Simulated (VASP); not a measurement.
# BaS (P6_3/mmc) in VASP: notebook

Aim: see how the results for BaS move with the level of theory and the settings. Levels: HSE06, PBE-based screened hybrid with 15 % exact exchange. Tasks: single point.

All numbers are computed with VASP 6.6.1; they aren't measurements. Logs are shortened: lines on timing, memory, paths and dates and some standing lists are left out, and cuts for length are marked.

## 1. The cell of the first run

It takes space group P6_3/mmc (No. 194, hexagonal). Conventional cell: a = 5.384 Å, b = 5.384 Å, c = 6.382 Å, α = 90.00°, β = 90.00°, γ = 120.00°. Within 4.1 Å of Ba (site symmetry -6m2) lie 5 S at 3.11 to 3.19 Å. S (site symmetry -6m2) has 5 Ba at 3.11 to 3.19 Å within 4.1 Å.

## 2. Single point, HSE06

Input file POSCAR:

```
BaS
1.0
    5.3844481182      0.0000000000      0.0000000000
   -2.6922240591      4.6630688557      0.0000000000
    0.0000000000      0.0000000000      6.3816974491
Ba S
2 2
Direct
    0.3333333333      0.6666666667      0.2500000000
    0.6666666667      0.3333333333      0.7500000000
    0.6666666667      0.3333333333      0.2500000000
    0.3333333333      0.6666666667      0.7500000000
```

Input file INCAR.step1:

```
PREC = Accurate
ENCUT = 520
EDIFF = 1E-5
ISMEAR = 0
SIGMA = 0.01
LREAL = False
LASPH = True
NELM = 60
ALGO = Normal
ISIF = 2
LWAVE = True
LCHARG = False
GGA = PE
NBANDS = 24
KPAR = 2
```

Input file INCAR.step2:

```
PREC = Accurate
ENCUT = 520
EDIFF = 1E-6
ISMEAR = 0
SIGMA = 0.01
LREAL = False
LASPH = True
NELM = 60
ALGO = Normal
ISIF = 2
LWAVE = False
LCHARG = False
GGA = PE
LHFCALC = True
HFSCREEN = 0.2079
PRECFOCK = Normal
ISTART = 1
NBANDS = 24
KPAR = 2
```

Input file KPOINTS:

```
Automatic mesh
0
Gamma
  6 6 2
```

Potentials or basis: VASP PAW PBE potentials, release 64 (Ba_sv, S).

The run is started by

```console
cat potpaw_PBE.64/Ba_sv/POTCAR potpaw_PBE.64/S/POTCAR > POTCAR
cp INCAR.step1 INCAR
mpirun -np 2 vasp_std > vasp.out
cp INCAR.step2 INCAR
mpirun -np 2 vasp_std > vasp.out
```

OUTCAR:

```text
PREC = Accurate
   ENCUT = 520
   EDIFF = 1E-6
   ISMEAR = 0
   LREAL = False
   LASPH = True
   NELM = 60
   ISIF = 2
   GGA = PE
   LHFCALC = True
   HFSCREEN = 0.2079
   PRECFOCK = Normal
   ISTART = 1

 ion  position               nearest neighbor table
   1  0.333  0.667  0.250-   3 3.11   3 3.11   3 3.11   4 3.19   4 3.19   2 4.45   2 4.45   2 4.45
                             2 4.45   2 4.45   2 4.45
   2  0.667  0.333  0.750-   4 3.11   4 3.11   4 3.11   3 3.19   3 3.19   1 4.45   1 4.45   1 4.45
                             1 4.45   1 4.45   1 4.45
   3  0.667  0.333  0.250-   1 3.11   1 3.11   1 3.11   2 3.19   2 3.19
   4  0.333  0.667  0.750-   2 3.11   2 3.11   2 3.11   1 3.19   1 3.19

  LATTYP: Found a hexagonal cell.
 ALAT       =     5.3844481182
 C/A-ratio  =     1.1852092005

  Lattice vectors:

 A1 = (   5.3844481182,   0.0000000000,   0.0000000000)
 A2 = (  -2.6922240591,   4.6630688557,   0.0000000000)
 A3 = (   0.0000000000,   0.0000000000,   6.3816974491)

Analysis of symmetry for initial positions (statically):
=====================================================================
 Subroutine PRICEL returns:
 Original cell was already a primitive cell.

 Routine SETGRP: Setting up the symmetry group for a
 hexagonal supercell.

 Subroutine GETGRP returns: Found 24 space group operations
 (whereof 12 operations were pure point group operations)
 out of a pool of 24 trial point group operations.

The static configuration has the point symmetry D_3d.
 The point group associated with its full space group is D_6h.

Analysis of symmetry for dynamics (positions and initial velocities):
=====================================================================
 Subroutine PRICEL returns:
 Original cell was already a primitive cell.

 Routine SETGRP: Setting up the symmetry group for a
 hexagonal supercell.

 Subroutine GETGRP returns: Found 24 space group operations
 (whereof 12 operations were pure point group operations)
 out of a pool of 24 trial point group operations.

The dynamic configuration has the point symmetry D_3d.
 The point group associated with its full space group is D_6h.

 Subroutine INISYM returns: Found 24 space group operations
 (whereof 12 operations are pure point group operations),
 and found     1 'primitive' translations

----------------------------------------------------------------------------------------
[... 92 lines left out ...]
   ISIF   =      2    stress and relaxation
   ISYM   =      3    0-nonsym 1-usesym 2-fastsym
   POTIM  = 0.5000    time-step for ionic-motion
   TEBEG  =    0.0;   TEEND  =   0.0 temperature during run
   PSTRESS=    0.0 pullay stress
   NELECT =      32.0000    total number of electrons
   NUPDOWN=      -1.0000    fix difference up-down
   EMIN   =  10.00;   EMAX   =-10.00  energy-range for DOS
   EFERMI =   0.00;   METHOD = LEGACY
   ISMEAR =     0;   SIGMA  =   0.01  broadening in eV -4-tet -1-fermi 0-gaus
   EFERMI_NEDOS =   21; number of points for ismear=-14 and -15
   IALGO  =     38    algorithm
   IMIX   =      1    mixing-type and parameters
     AMIX     =   0.40;   BMIX     =  1.00
     AMIX_MAG =   1.60;   BMIX_MAG =  1.00
  volume/ion in A,a.u.               =      40.06       270.32
  Fermi-wavevector in a.u.,A,eV,Ry     =   0.956919  1.808314 12.458767  0.915694
  Thomas-Fermi vector in A             =   2.085890
   LORBIT       =      0    0 simple, 1 ext, 2 COOP (PROOUT), +10 PAW based schemes
   GGA     = PE    functional components
   LHFCALC =     T    Hartree Fock is set to
   PRECFOCK=normal    Normal, Fast or Accurate (Low or Medium for compatibility)
   ENCUT4O =  -1.0   cutoff for four orbital integrals eV
   NKREDX  =     1    reduce k-point grid by
   NKREDY  =     1    reduce k-point grid by
   NKREDZ  =     1    reduce k-point grid by
   AEXX    =    0.2500 exact exchange contribution
   HFSCREEN=    0.2079 screening length (either q_TF or 0.3 A-1)
   HFSCREENC=   0.2079 screening length for correlation (either q_TF or 0.3 A-1)
   ENCUTFOCK=  -1.0 apply spherical cutoff to Coloumb kernel
   IVDW    =     0    specifies the selected vdW correction
   LEPSILON=     F    determine dielectric tensor
   LRPA    =     F    only Hartree local field effects (RPA)
 non-spin polarized calculation
 Gauss-broadening in eV      SIGMA  =   0.01
  energy-cutoff  :      520.00
  volume of cell :      160.23
 maximum number of plane-waves:      4338
  NGX = 32; NGY = 32; NGZ = 36

 number of electron      31.9999998 magnetization

 Free energy of the ion-electron system (eV)
  ---------------------------------------------------
  ext. energy  EPLUGINS =         0.00000000
  ---------------------------------------------------
  free energy    TOTEN  =       -22.58243531 eV

  energy without entropy =      -22.58243531  energy(sigma->0) =      -22.58243531

 E-fermi :  -0.0680     XC(G=0):  -6.3204

 val. band max:       -0.1871870613   @ k =   0.0000   0.0000   0.0000
 cond. band min:       3.2102029482   @ k =   0.3333   0.3333   0.0000
 fundamental gap:      3.3973900096
 Fermi energy:        -0.0679601711

 k-point     1 :       0.0000    0.0000    0.0000
  band No.  band energies     occupation
      1     -28.2048      2.00000
      2     -28.1470      2.00000
      3     -12.6603      2.00000
      4     -12.4763      2.00000
      5     -12.4763      2.00000
      6     -12.3048      2.00000
[... 367 lines left out ...]
     23       7.1349      0.00000
     24       7.1349      0.00000

------------------------ aborting loop because EDIFF is reached ----------------------------------------

  FORCE on cell =-STRESS in cart. coord.  units (eV):
  Direction    XX          YY          ZZ          XY          YZ          ZX
  --------------------------------------------------------------------------------------
  -------------------------------------------------------------------------------------
  Total        0.0635353      0.0635353      0.8307943      0.0000000     -0.0000000      0.0000000
  in kB        0.6352965      0.6352965      8.3072041      0.0000000     -0.0000000      0.0000000
  external PRESSURE =       3.1925990 kB  Pullay stress =       0.0000000 kB

 VOLUME and BASIS-vectors are now :
 -----------------------------------------------------------------------------
  energy-cutoff  :      520.00
  volume of cell :      160.23
      direct lattice vectors                 reciprocal lattice vectors
     5.384448118  0.000000000  0.000000000     0.185720055  0.107225524  0.000000000
    -2.692224059  4.663068856  0.000000000     0.000000000  0.214451047  0.000000000
     0.000000000  0.000000000  6.381697449     0.000000000  0.000000000  0.156698121

 POSITION                                       TOTAL-FORCE (eV/Angst)
 -----------------------------------------------------------------------------------
     -0.00000      3.10871      1.59542        -0.000000     -0.000000      0.000000
      2.69222      1.55436      4.78627         0.000000      0.000000      0.000000
      2.69222      1.55436      1.59542         0.000000     -0.000000     -0.000000
     -0.00000      3.10871      4.78627        -0.000000      0.000000      0.000000
 -----------------------------------------------------------------------------------
    total drift:                               -0.000012      0.000003      0.000000

  FREE ENERGIE OF THE ION-ELECTRON SYSTEM (eV)
  ---------------------------------------------------
  free  energy   TOTEN  =       -22.5824353102 eV

  energy  without entropy=      -22.5824353102  energy(sigma->0) =      -22.58243531
```

OUTCAR.step1:

```text
PREC = Accurate
   ENCUT = 520
   EDIFF = 1E-5
   ISMEAR = 0
   LREAL = False
[... 598 lines left out ...]
     -0.00000      3.10871      1.59542        -0.000000     -0.000000      0.000000
      2.69222      1.55436      4.78627         0.000000      0.000000     -0.000000
      2.69222      1.55436      1.59542        -0.000000      0.000000     -0.000000
     -0.00000      3.10871      4.78627        -0.000000     -0.000000      0.000000
 -----------------------------------------------------------------------------------
    total drift:                               -0.000000      0.000000     -0.000000

  FREE ENERGIE OF THE ION-ELECTRON SYSTEM (eV)
  ---------------------------------------------------
  free  energy   TOTEN  =       -19.8995158792 eV

  energy  without entropy=      -19.8995158792  energy(sigma->0) =      -19.89951588
```

OSZICAR.step1:

```text
N       E                     dE             d eps       ncg     rms          rms(c)
DAV:   1     0.227494941690E+03    0.22749E+03   -0.13335E+04   672   0.112E+03
DAV:   2    -0.324407299928E+01   -0.23074E+03   -0.21645E+03   944   0.220E+02
DAV:   3    -0.209314647650E+02   -0.17687E+02   -0.17567E+02   912   0.668E+01
DAV:   4    -0.215806437020E+02   -0.64918E+00   -0.64863E+00  1088   0.111E+01
DAV:   5    -0.215870558403E+02   -0.64121E-02   -0.64115E-02   840   0.121E+00    0.691E+00
DAV:   6    -0.199559403191E+02    0.16311E+01   -0.34057E+00   840   0.715E+00    0.475E+00
DAV:   7    -0.198721517902E+02    0.83789E-01   -0.97817E-01   928   0.361E+00    0.326E+00
DAV:   8    -0.198736200194E+02   -0.14682E-02   -0.67634E-02   848   0.127E+00    0.152E+00
DAV:   9    -0.198895988712E+02   -0.15979E-01   -0.34012E-02   768   0.107E+00    0.368E-01
DAV:  10    -0.198949801136E+02   -0.53812E-02   -0.28813E-03   888   0.240E-01    0.126E-01
DAV:  11    -0.198992485980E+02   -0.42685E-02   -0.52253E-03   696   0.319E-01    0.519E-02
DAV:  12    -0.198994350790E+02   -0.18648E-03   -0.62618E-04   896   0.895E-02    0.285E-02
DAV:  13    -0.198995121736E+02   -0.77095E-04   -0.11357E-04   720   0.474E-02    0.309E-02
DAV:  14    -0.198995158792E+02   -0.37056E-05   -0.56492E-06   680   0.108E-02
   1 F= -.19899516E+02 E0= -.19899516E+02  d E =-.633327E-25
```

It took 40 min on 2 MPI ranks of Intel Xeon Platinum 8259CL at 2.50GHz (Skylake/Cascade Lake), shared host; peak memory 0.45 GiB.

What came out:

```
Free energy            : -22.5824 eV
Pressure               : 0.3 GPa
Band gap on the k mesh : 3.40 eV (least direct gap 3.54 eV)
```

Stress tensor (GPa, compression positive):
```
0.06 0.00 0.00
0.00 0.06 0.00
0.00 0.00 0.83
```

Caveat: the k points lie up to 0.49 Å⁻¹ apart; the PAW data sets were made with another functional, which shifts forces and pressure a little; spin-orbit coupling is left out, which moves the levels of the heavy elements. A k mesh can miss the band edges.

## 3. Single point, PBE-based screened hybrid with 15 % exact exchange

POSCAR is that of step 2.

Input file INCAR.step1:

```
SYSTEM = BaS
PREC = Accurate
ENCUT = 520
EDIFF = 1E-5
ISMEAR = 0
SIGMA = 0.01
LREAL = .FALSE.
LASPH = .TRUE.
NELM = 60
ALGO = Normal
ISIF = 2
LWAVE = .TRUE.
LCHARG = .FALSE.
GGA = PE
NBANDS = 24
KPAR = 2
```

Input file INCAR.step2:

```
SYSTEM = BaS
PREC = Accurate
ENCUT = 520
EDIFF = 1E-7
ISMEAR = 0
SIGMA = 0.01
LREAL = .FALSE.
LASPH = .TRUE.
NELM = 60
ALGO = Normal
ISIF = 2
LWAVE = .FALSE.
LCHARG = .FALSE.
GGA = PE
LHFCALC = .TRUE.
AEXX = 0.15
HFSCREEN = 0.1
PRECFOCK = Normal
ISTART = 1
NBANDS = 24
KPAR = 2
```

Input file KPOINTS:

```
regular mesh
0
G
  6 6 2
  0 0 0
```

Potentials or basis: VASP PAW PBE potentials, release 64 (Ba_sv, S).

The run is started by

```console
cat potpaw_PBE.64/Ba_sv/POTCAR potpaw_PBE.64/S/POTCAR > POTCAR
cp INCAR.step1 INCAR
mpirun -np 2 vasp_std > vasp.out
cp INCAR.step2 INCAR
mpirun -np 2 vasp_std > vasp.out
```

Wall time 56 min (2 MPI ranks of Intel Xeon Platinum 8259CL at 2.50GHz (Skylake/Cascade Lake), shared host); peak memory 0.44 GiB.

It converged, with:

```yaml
Free_energy: -21.8445 eV
Pressure: 0.4 GPa
Band_gap_on_the_k_mesh: 3.22 eV (least direct gap 3.36 eV)
```

Stress tensor (GPa, compression positive):
```
0.16 0.00 0.00
0.00 0.16 0.00
0.00 0.00 0.97
```

Levels at points of the mesh, in eV from the valence-band top:
```csv
k point,band 12,band 13,band 14,band 15,band 16,band 17,band 18,band 19,band 20,band 21
"(0.00, 0.00, 0.00)",-0.97,-0.92,-0.92,-0.48,0.00,3.46,4.50,4.50,5.65,6.34
"(0.50, 0.00, 0.00)",-0.89,-0.52,-0.45,-0.36,-0.32,3.89,4.15,4.28,5.88,6.08
"(0.00, 0.00, 0.50)",-1.30,-1.04,-1.04,-1.04,-1.04,4.50,4.50,6.36,6.36,6.36
"(0.50, 0.00, 0.50)",-1.61,-0.89,-0.89,-0.53,-0.53,4.64,4.64,5.80,5.80,6.48
```

Caveat: the k points lie up to 0.49 Å⁻¹ apart; the PAW data sets were made with another functional, which shifts forces and pressure a little; spin-orbit coupling is left out, which moves the levels of the heavy elements.
